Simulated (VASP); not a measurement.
Crystal: Cd.

```
CELL_PARAMETERS angstrom
3.00071 0.00000 0.00000
-1.50036 2.59869 0.00000
0.00000 0.00000 5.92616
ATOMIC_POSITIONS crystal
Cd 0.33333 0.66667 0.25000
Cd 0.66667 0.33333 0.75000
```

Base run:

| Quantity | Value |
| --- | --- |
| Program | VASP 6.6.1 |
| Functional | PBE |
| Potentials or basis | VASP PAW PBE potentials, release 64 (Cd) |
| Cutoff | 520 eV |
| k mesh | 12 × 12 × 6 |
| Occupations | gaussian, width 0.6 eV |
| Spin | no spin polarisation |

Its results: band gap on the k mesh zero (bands 12 and 13 overlap by 4.11 eV); pressure 0.6 GPa.

Q: The run is repeated on the same cell with these changes: occupations from gaussian, width 0.6 eV to methfessel-paxton, width 0.01 eV. What comes out?

A: Band gap on the k mesh zero (bands 12 and 13 overlap by 4.11 eV); pressure 0.2 GPa.

Caveats: so wide a smearing shifts energies and pressures (at least some runs).

Timing: of two timed runs behind this (PBE single point; inputs of 2 atoms), the shorter needed 39 s of wall time and the longer 40 s, on one MPI rank of Intel Xeon Platinum 8259CL (Skylake/Cascade Lake). The hosts were shared, so the times are rough.
